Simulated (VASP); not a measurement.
# NaF (Fm-3m) in VASP: a series of runs

Runs on NaF. Level: PBEsol. Tasks: elastic constants.

All numbers are computed with VASP 6.6.1; they aren't measurements. Logs are shortened: lines on timing, memory, paths and dates and some standing lists are left out, and cuts for length are marked.

### 1 The cell of the first run

It takes space group Fm-3m (No. 225, cubic). Conventional cell: a = 4.336 Å, b = 4.336 Å, c = 4.336 Å, α = 90.00°, β = 90.00°, γ = 90.00°. Na (site symmetry m-3m) has 6 F at 2.17 Å within 2.9 Å. Within 2.9 Å of F (site symmetry m-3m) lie 6 Na at 2.17 Å.

### 2 Elastic constants, PBEsol

INCAR

```
SYSTEM = NaF
ALGO = Normal
EDIFF = 1E-8
ENCUT = 600
GGA = PS
IBRION = 6
ISIF = 3
ISMEAR = 0
LASPH = .TRUE.
LCHARG = .TRUE.
LREAL = .FALSE.
LWAVE = .FALSE.
NELM = 60
NFREE = 2
NSW = 1
POTIM = 0.015
PREC = Accurate
SIGMA = 0.01
```

KPOINTS

```
k-points
0
G
  8 8 8
  0 0 0
```

POSCAR

```
NaF
1.0
    0.0000000000      2.1681093518      2.1681093518
    2.1681093518      0.0000000000      2.1681093518
    2.1681093518      2.1681093518      0.0000000000
Na F
1 1
Direct
    0.0000000000      0.0000000000      0.0000000000
    0.5000000000      0.5000000000      0.5000000000
```

Potentials or basis: VASP PAW PBE potentials, release 64 (Na_pv, F).

Command:

```bash
$ cat potpaw_PBE.64/Na_pv/POTCAR potpaw_PBE.64/F/POTCAR > POTCAR
$ mpirun -np 1 vasp_std > vasp.out
```

OUTCAR:

```text
SYSTEM = NaF
   EDIFF = 1E-8
   ENCUT = 600
   GGA = PS
   IBRION = 6
   ISIF = 3
   ISMEAR = 0
   LASPH = .TRUE.
   LREAL = .FALSE.
   NELM = 60
   NFREE = 2
   NSW = 1
   POTIM = 0.015
   PREC = Accurate

 ion  position               nearest neighbor table
   1  0.000  0.000  0.000-   2 2.17   2 2.17   2 2.17   2 2.17   2 2.17   2 2.17
   2  0.500  0.500  0.500-   1 2.17   1 2.17   1 2.17   1 2.17   1 2.17   1 2.17

  LATTYP: Found a face centered cubic cell.
 ALAT       =     4.3362187036

  Lattice vectors:

 A1 = (   0.0000000000,   2.1681093518,   2.1681093518)
 A2 = (   2.1681093518,   0.0000000000,   2.1681093518)
 A3 = (   2.1681093518,   2.1681093518,   0.0000000000)

Analysis of symmetry for initial positions (statically):
=====================================================================
 Subroutine PRICEL returns:
 Original cell was already a primitive cell.

 Routine SETGRP: Setting up the symmetry group for a
 face centered cubic supercell.

 Subroutine GETGRP returns: Found 48 space group operations
 (whereof 48 operations were pure point group operations)
 out of a pool of 48 trial point group operations.

The static configuration has the point symmetry O_h .

Analysis of symmetry for dynamics (positions and initial velocities):
=====================================================================
 Subroutine PRICEL returns:
 Original cell was already a primitive cell.

 Routine SETGRP: Setting up the symmetry group for a
 face centered cubic supercell.

 Subroutine GETGRP returns: Found 48 space group operations
 (whereof 48 operations were pure point group operations)
 out of a pool of 48 trial point group operations.

The dynamic configuration has the point symmetry O_h .

 Subroutine INISYM returns: Found 48 space group operations
 (whereof 48 operations are pure point group operations),
 and found     1 'primitive' translations

----------------------------------------------------------------------------------------

                                     Primitive cell

  volume of cell :      20.3833

  direct lattice vectors                    reciprocal lattice vectors
     0.000000000  2.168109352  2.168109352    -0.230615674  0.230615674  0.230615674
     2.168109352  0.000000000  2.168109352     0.230615674 -0.230615674  0.230615674
     2.168109352  2.168109352  0.000000000     0.230615674  0.230615674 -0.230615674

  length of vectors
     3.066169650  3.066169650  3.066169650     0.399438065  0.399438065  0.399438065

  position of ions in fractional coordinates (direct lattice)
     0.000000000  0.000000000  0.000000000
     0.500000000  0.500000000  0.500000000

  ion indices of the primitive-cell ions
   primitive index   ion index
                 1           1
                 2           2

----------------------------------------------------------------------------------------

 KPOINTS: k-points

Automatic generation of k-mesh.
 Grid dimensions read from file:
 generate k-points for:    8    8    8

 Generating k-lattice:

  Cartesian coordinates                     Fractional coordinates (reciprocal lattice)
    -0.028826959  0.028826959  0.028826959     0.125000000  0.000000000  0.000000000
     0.028826959 -0.028826959  0.028826959     0.000000000  0.125000000  0.000000000
     0.028826959  0.028826959 -0.028826959     0.000000000  0.000000000  0.125000000

  Length of vectors
     0.049929758  0.049929758  0.049929758

  Shift w.r.t. Gamma in fractional coordinates (k-lattice)
     0.000000000  0.000000000  0.000000000

 Subroutine IBZKPT returns following result:
 ===========================================

 Found     29 irreducible k-points:

 Following reciprocal coordinates:
            Coordinates               Weight
  0.000000  0.000000  0.000000      1.000000
  0.125000  0.000000  0.000000      8.000000
  0.250000  0.000000  0.000000      8.000000
  0.375000  0.000000  0.000000      8.000000
[... 50 lines left out ...]
   NELECT =      14.0000    total number of electrons
   NUPDOWN=      -1.0000    fix difference up-down
   EMIN   =  10.00;   EMAX   =-10.00  energy-range for DOS
   EFERMI =   0.00;   METHOD = LEGACY
   ISMEAR =     0;   SIGMA  =   0.01  broadening in eV -4-tet -1-fermi 0-gaus
   EFERMI_NEDOS =   21; number of points for ismear=-14 and -15
   IALGO  =     38    algorithm
   IMIX   =      4    mixing-type and parameters
     AMIX     =   0.40;   BMIX     =  1.00
     AMIX_MAG =   1.60;   BMIX_MAG =  1.00
  volume/ion in A,a.u.               =      10.19        68.78
  Fermi-wavevector in a.u.,A,eV,Ry     =   1.444418  2.729555 28.386438  2.086344
  Thomas-Fermi vector in A             =   2.562715
   LORBIT       =      0    0 simple, 1 ext, 2 COOP (PROOUT), +10 PAW based schemes
   GGA     = PS    functional components
   LHFCALC =     F    Hartree Fock is set to
   AEXX    =    0.0000 exact exchange contribution
   IVDW    =     0    specifies the selected vdW correction
   LEPSILON=     F    determine dielectric tensor
   LRPA    =     F    only Hartree local field effects (RPA)
 finite differences with symmetry
 non-spin polarized calculation
 Gauss-broadening in eV      SIGMA  =   0.01
  energy-cutoff  :      600.00
  volume of cell :       20.38
 maximum number of plane-waves:       701
   NGX = 13   NGY = 13   NGZ = 13

--------------------------------------- Ionic step        1  -------------------------------------------

 number of electron      13.9999982 magnetization

 Free energy of the ion-electron system (eV)
  ---------------------------------------------------
  ext. energy  EPLUGINS =         0.00000000
  ---------------------------------------------------
  free energy    TOTEN  =        -8.58695991 eV

  energy without entropy =       -8.58695991  energy(sigma->0) =       -8.58695991

------------------------ aborting loop because EDIFF is reached ----------------------------------------

  FORCE on cell =-STRESS in cart. coord.  units (eV):
  Direction    XX          YY          ZZ          XY          YZ          ZX
  --------------------------------------------------------------------------------------
  -------------------------------------------------------------------------------------
  Total        1.9418268      1.9418268      1.9418268      0.0000000      0.0000000      0.0000000
  in kB      152.6326829    152.6326829    152.6326829      0.0000000      0.0000000      0.0000000
  external PRESSURE =     152.6326829 kB  Pullay stress =       0.0000000 kB
[... 89 lines left out ...]
  FREE ENERGIE OF THE ION-ELECTRON SYSTEM (eV)
  ---------------------------------------------------
  free  energy   TOTEN  =        -8.5539449654 eV

  energy  without entropy=       -8.5539449654  energy(sigma->0) =       -8.55394497

[... ionic steps 4 to 14 ...]

--------------------------------------- Ionic step       15  -------------------------------------------

 number of electron      13.9999987 magnetization

------------------------ aborting loop because EDIFF is reached ----------------------------------------
[... 67 lines left out ...]
--------------------------------------- Ionic step       17  -------------------------------------------

 number of electron      13.9999987 magnetization

 Free energy of the ion-electron system (eV)
  ---------------------------------------------------
  ext. energy  EPLUGINS =         0.00000000
  ---------------------------------------------------
  free energy    TOTEN  =        -8.58637168 eV

  energy without entropy =       -8.58637168  energy(sigma->0) =       -8.58637168

 E-fermi :  -1.1156     XC(G=0): -10.3724

 val. band max:       -1.1769388009   @ k =   0.0000   0.0000   0.0000
 cond. band min:       6.1661069933   @ k =   0.0000   0.0000   0.0000
 fundamental gap:      7.3430457942
 Fermi energy:        -1.1155581103

 k-point     1 :       0.0000    0.0000    0.0000
  band No.  band energies     occupation
      1     -20.6420      2.00000
      2     -19.4100      2.00000
      3     -19.4100      2.00000
      4     -19.4097      2.00000
      5      -1.1770      2.00000
      6      -1.1770      2.00000
      7      -1.1769      2.00000
      8       6.1661      0.00000
      9      19.0571      0.00000
     10      19.0576      0.00000
     11      19.0576      0.00000
[... 309 lines left out ...]
 k-point    24 :      -0.3750    0.2500    0.1250
  band No.  band energies     occupation
      1     -20.9776      2.00000
      2     -19.5194      2.00000
      3     -19.4710      2.00000
      4     -18.7988      2.00000
      5      -2.9075      2.00000
      6      -1.9516      2.00000
      7      -1.6541      2.00000
      8      11.7833      0.00000
      9      13.0143      0.00000
     10      18.0380      0.00000
     11      20.1121      0.00000

 [... further k-points ...]
[... 5 lines left out ...]
  --------------------------------------------------------------------------------------
  -------------------------------------------------------------------------------------
  Total        1.9489752      1.9410722      1.9410722     -0.0000000      0.0000000      0.0000000
  in kB      153.1945616    152.5733635    152.5733635     -0.0000000      0.0000000      0.0000000
  external PRESSURE =     152.7804295 kB  Pullay stress =       0.0000000 kB
[... 17 lines left out ...]
  FREE ENERGIE OF THE ION-ELECTRON SYSTEM (eV)
  ---------------------------------------------------
  free  energy   TOTEN  =        -8.5863716764 eV

  energy  without entropy=       -8.5863716764  energy(sigma->0) =       -8.58637168

 INTERNAL STRAIN TENSORS FROM STRAINED CELLS
 ============================================

 INTERNAL STRAIN TENSOR FOR ION    1 for displacements in x,y,z  (eV/Angst):
          X           Y           Z          XY          YZ          ZX
  --------------------------------------------------------------------------------
  x    -0.00000     0.00000     0.00000    -0.00000     0.00000    -0.00000
  y     0.00000    -0.00000    -0.00000     0.00000    -0.00000    -0.00000
  z     0.00000     0.00000     0.00000     0.00000    -0.00000     0.00000

 INTERNAL STRAIN TENSORS FROM DISPLACED ATOMS
 ============================================

 INTERNAL STRAIN TENSOR FOR ION    1 for displacements in x,y,z  (eV/Angst):
          X           Y           Z          XY          YZ          ZX
  --------------------------------------------------------------------------------
  x     0.00000     0.00000     0.00000     0.00000     0.00000     0.00000
  y     0.00000     0.00000     0.00000     0.00000     0.00000     0.00000
  z     0.00000     0.00000     0.00000     0.00000     0.00000     0.00000

 INTERNAL STRAIN TENSOR FOR ION    2 for displacements in x,y,z  (eV/Angst):
          X           Y           Z          XY          YZ          ZX
  --------------------------------------------------------------------------------
  x     0.00000     0.00000     0.00000     0.00000     0.00000     0.00000
  y     0.00000     0.00000     0.00000     0.00000     0.00000     0.00000
  z     0.00000     0.00000     0.00000     0.00000     0.00000     0.00000

 Eigenvectors and eigenvalues of the dynamical matrix
 ----------------------------------------------------

   1 f  =   11.116945 THz    69.849826 2PiTHz  370.821374 cm-1    45.975970 meV
             X         Y         Z           dx          dy          dz
      0.000000  0.000000  0.000000     0.000000    0.672964    0.000000
      2.168109  2.168109  2.168109     0.000000   -0.739675    0.000000
[... 21 lines left out ...]
   6 f/i=    0.004668 THz     0.029332 2PiTHz    0.155717 cm-1     0.019306 meV
             X         Y         Z           dx          dy          dz
      0.000000  0.000000  0.000000     0.000000    0.000000    0.739675
      2.168109  2.168109  2.168109     0.000000    0.000000    0.672964

--------------------------------------------------------------------------------------------------------

 ELASTIC MODULI CONTR FROM IONIC RELAXATION (kBar)
 Direction    XX          YY          ZZ          XY          YZ          ZX
 --------------------------------------------------------------------------------
 XX           0.0000      0.0000      0.0000      0.0000      0.0000      0.0000
 YY           0.0000      0.0000      0.0000      0.0000      0.0000      0.0000
 ZZ           0.0000      0.0000      0.0000      0.0000      0.0000      0.0000
 XY           0.0000      0.0000      0.0000      0.0000      0.0000      0.0000
 YZ           0.0000      0.0000      0.0000      0.0000      0.0000      0.0000
 ZX           0.0000      0.0000      0.0000      0.0000      0.0000      0.0000
 --------------------------------------------------------------------------------

 TOTAL ELASTIC MODULI (kBar)
 Direction    XX          YY          ZZ          XY          YZ          ZX
 --------------------------------------------------------------------------------
 XX        2420.9105    262.5158    262.5158      0.0000     -0.0000      0.0000
 YY         262.5158   2420.9105    262.5158      0.0000     -0.0000     -0.0000
 ZZ         262.5158    262.5158   2420.9105     -0.0000      0.0000     -0.0000
 XY           0.0000      0.0000     -0.0000    244.6260      0.0000     -0.0000
 YZ          -0.0000     -0.0000      0.0000      0.0000    244.6260      0.0000
 ZX           0.0000     -0.0000     -0.0000     -0.0000      0.0000    244.6260
 --------------------------------------------------------------------------------
```

Wall time 3.1 min (1 thread of AMD EPYC 7R13 (Zen 3), shared host); peak memory 0.15 GiB.

What came out:

| Item | Value |
| --- | --- |
| Elastic constants C11, C12, C44 | 257, 42, 24 GPa |
| Voigt bulk modulus | 113 GPa |
| Highest phonon frequency at Γ, LO-TO splitting left out | 371 cm⁻¹ |

Phonon frequencies in cm⁻¹ (negative: imaginary):
```tsv
q point	frequencies
(0.000, 0.000, 0.000)	0 0 0 371 371 371
```

Elastic tensor in Voigt notation (GPa, in the Cartesian axes of the cell as first typed):
```
257  42  42   0   0   0
 42 257  42   0   0   0
 42  42 257   0   0   0
  0   0   0  24   0   0
  0   0   0   0  24   0
  0   0   0   0   0  24
```

Clamped-ion elastic tensor (GPa):
```
257  42  42   0   0   0
 42 257  42   0   0   0
 42  42 257   0   0   0
  0   0   0  24   0   0
  0   0   0   0  24   0
  0   0   0   0   0  24
```

Note on the elastic constants: the cell is under a pressure of 15.3 GPa, the mean of the first three numbers on the first "in kB" line of OUTCAR. By the convention of its IBRION = 6 tables, VASP leaves the pressure out of the nine constants of the upper-left block (C11, C12, …, C33). The slopes of stress against strain, which give the moduli and decide stability, include it. So 15.3 GPa was added to those nine, and the others, such as C44, are unchanged. That makes C11 257 GPa in place of 242, and the Voigt bulk modulus 113 GPa in place of 98. The table in the OUTCAR excerpt is as VASP printed it.

Caveat: the cell is under stress, which shifts elastic constants; the PAW data sets were made with another functional, which shifts forces and pressure a little.

### 3 Elastic constants, PBEsol

This run uses another cell than the first one, of 10.71 Å³/atom.

INCAR

```
SYSTEM = NaF
PREC = Accurate
ENCUT = 600
EDIFF = 1E-8
ISMEAR = 0
SIGMA = 0.01
LREAL = .False.
LASPH = .True.
NELM = 100
ALGO = Normal
ISIF = 3
LWAVE = .False.
LCHARG = .False.
GGA = PS
NBANDS = 14
IBRION = 6
NFREE = 2
POTIM = 0.015
NSW = 1
```

KPOINTS

```
regular mesh
0
Gamma
  8 8 8
  0 0 0
```

POSCAR

```
NaF
1.0
    0.0000000000      2.2042073840      2.2042073840
    2.2042073840      0.0000000000      2.2042073840
    2.2042073840      2.2042073840      0.0000000000
Na F
1 1
Direct
    0.0000000000      0.0000000000      0.0000000000
    0.5000000000      0.5000000000      0.5000000000
```

Potentials or basis: VASP PAW PBE potentials, release 64 (Na_pv, F).

Command:

```bash
$ cat potpaw_PBE.64/Na_pv/POTCAR potpaw_PBE.64/F/POTCAR > POTCAR
$ mpirun -np 1 vasp_std > vasp.out
```

It took 6.1 min on 1 thread of AMD EPYC 7R13 (Zen 3), shared host; peak memory 0.18 GiB.

It converged, with:

| Quantity | Value |
| --- | --- |
| Elastic constants C11, C12, C44 | 208, 35, 26 GPa |
| Voigt bulk modulus | 93 GPa |
| Highest phonon frequency at Γ, LO-TO splitting left out | 337 cm⁻¹ |

Phonon frequencies in cm⁻¹ (negative: imaginary):
| q point | frequencies |
| --- | --- |
| (0.000, 0.000, 0.000) | 0 0 0 337 337 337 |

Elastic tensor in Voigt notation (GPa, in the Cartesian axes of the cell as first typed):
```
208  35  35   0   0   0
 35 208  35   0   0   0
 35  35 208   0   0   0
  0   0   0  26   0   0
  0   0   0   0  26   0
  0   0   0   0   0  26
```

Clamped-ion elastic tensor (GPa):
```
208  35  35   0   0   0
 35 208  35   0   0   0
 35  35 208   0   0   0
  0   0   0  26   0   0
  0   0   0   0  26   0
  0   0   0   0   0  26
```

Note on the elastic constants: here the cell is under a pressure of 10.1 GPa, so 10.1 GPa was added to the nine constants of the upper-left block (C11, C12, …, C33). That makes C11 208 GPa in place of 198, and the Voigt bulk modulus 93 GPa in place of 83.

Caveat: the cell is under stress, which shifts elastic constants; the PAW data sets were made with another functional, which shifts forces and pressure a little.
